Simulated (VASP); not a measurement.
Crystal: SiB5C.

```
Si B C
1.0
     4.59362    0.00000    0.00000
    -2.29681    3.97819    0.00000
     0.00000    0.00000    3.59544
Si B C
1 5 1
Direct
  0.00000 0.00000 0.00000
  0.50000 0.00000 0.00000
  0.00000 0.50000 0.00000
  0.50000 0.50000 0.00000
  0.33333 0.66667 0.50000
  0.66667 0.33333 0.50000
  0.00000 0.00000 0.50000
```

The cell was generated, and may not be a known phase.

| Property | Result |
| --- | --- |
| Program | VASP 6.6.1 |
| Task | relaxation of cell and atoms |
| Functional | PBE |
| Potentials or basis | VASP PAW PBE potentials, release 64 (Si, B, C) |
| Cutoff | 600 eV |
| k mesh | 4 × 4 × 5 |
| Occupations | gaussian, width 0.2 eV |
| Spin | no spin polarisation |

At the start: pressure -23.2 GPa; volume 9.39 Å³/atom.

Question: Where does the relaxation end?

Answer: Over 11 steps the energy falls by 199.8 meV/atom and the volume is 7.63 Å³/atom (-18.7 %); space group P6/mmm (No. 191, to 0.1 Å) before and after.

Step by step:
```tsv
step	energy change (eV)	largest force (eV/Å)	pressure (GPa)	volume (Å³)
1	0.0000	0.0000	-23.25	65.70
2	-0.8542	0.0000	7.54	53.58
3	-0.8885	0.0000	0.92	55.26
4	-1.0576	0.0000	1.87	54.06
5	-1.0870	0.0000	2.97	53.50
6	-1.2229	0.0000	5.68	52.31
7	-1.1975	0.0000	17.06	49.78
8	-1.3244	0.0000	9.57	51.11
9	-1.3503	0.0000	-5.22	54.90
10	-1.3942	0.0000	1.19	53.04
11	-1.3988	0.0000	-0.46	53.43
```

Final structure:
```
CELL_PARAMETERS angstrom
4.01841 0.00000 0.00000
-2.00921 3.48005 0.00000
0.00000 0.00000 3.82058
ATOMIC_POSITIONS crystal
Si 0.00000 0.00000 0.00000
B 0.50000 0.00000 0.00000
B 0.00000 0.50000 0.00000
B 0.50000 0.50000 0.00000
B 0.33333 0.66667 0.50000
B 0.66667 0.33333 0.50000
C 0.00000 0.00000 0.50000
```

Caveat: the k points lie up to 0.45 Å⁻¹ apart in the final cell, too coarse for converged energies and pressures of a metal; the volume moved by over 15 % at a fixed basis, so the end points are rough; the highest band is partly filled, so the run has too few bands; an odd number of electrons without spin polarisation forces a metal; a magnetic or distorted state may lie lower.

Timing: the PBE cell relaxation behind this (7 atoms in its input) took 2.2 min of wall time on one MPI rank of Intel Xeon 8481C. Launch command: `mpirun -np 1 vasp_std > vasp.out`. The host was shared with other jobs.
